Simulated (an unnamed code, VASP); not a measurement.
**Sr: VASP beside the unnamed code**

```
Sr
1.0
     4.54993    0.00000    0.00000
    -2.27496    3.94035    0.00000
     0.00000    0.00000    6.32609
Sr
2
Direct
  0.33333 0.66667 0.25000
  0.66667 0.33333 0.75000
```

Alike in both runs: task single point; functional r2SCAN; k mesh 12 × 12 × 8; occupations gaussian, width 0.15 eV; no spin polarisation.

```csv
,VASP,unnamed code
version,VASP 6.6.1,unnamed code
potentials or method,"VASP PAW PBE potentials, release 64 (Sr_sv)","scalar-relativistic, plane waves, PAW"
plane-wave cutoff (eV),520,500
valence electrons in the cell,20,20
```

|  | VASP | unnamed code | unnamed code less VASP |
| --- | --- | --- | --- |
| gap on the k mesh at the Fermi level (eV) | none | none | - |
| pressure (GPa) | 0.3 | 0.2 | -0.01 |
| traceless stress, the component that is largest in VASP (GPa) | 1.88 | 1.88 | -0.001 |

VASP's potentials were made for PBE, not for r2SCAN. A gap of «none» marks a metal or a gap that the smearing closes. The functional is the same, so the differences come from potentials, cutoffs and numerics.

Time and hardware:

|  | VASP | unnamed code |
| --- | --- | --- |
| wall time | not given | 24 s |
| run on | 1 core | 1 thread |
| processor | Intel Xeon 6975P-C (Granite Rapids) | Arm Neoverse V2 |
| launch command | `mpirun -np 1 vasp_std > vasp.out` | `dft run input.yaml --threads 1 --pin off --max-ram 2560MiB --backend cpu --events-out ev --progress --plain --runs-dir out` |

Each run was timed once on a host shared with other jobs, which can slow it. A time includes anything else that the run computed. The unnamed code was a development build. These times show the scale of the cost.
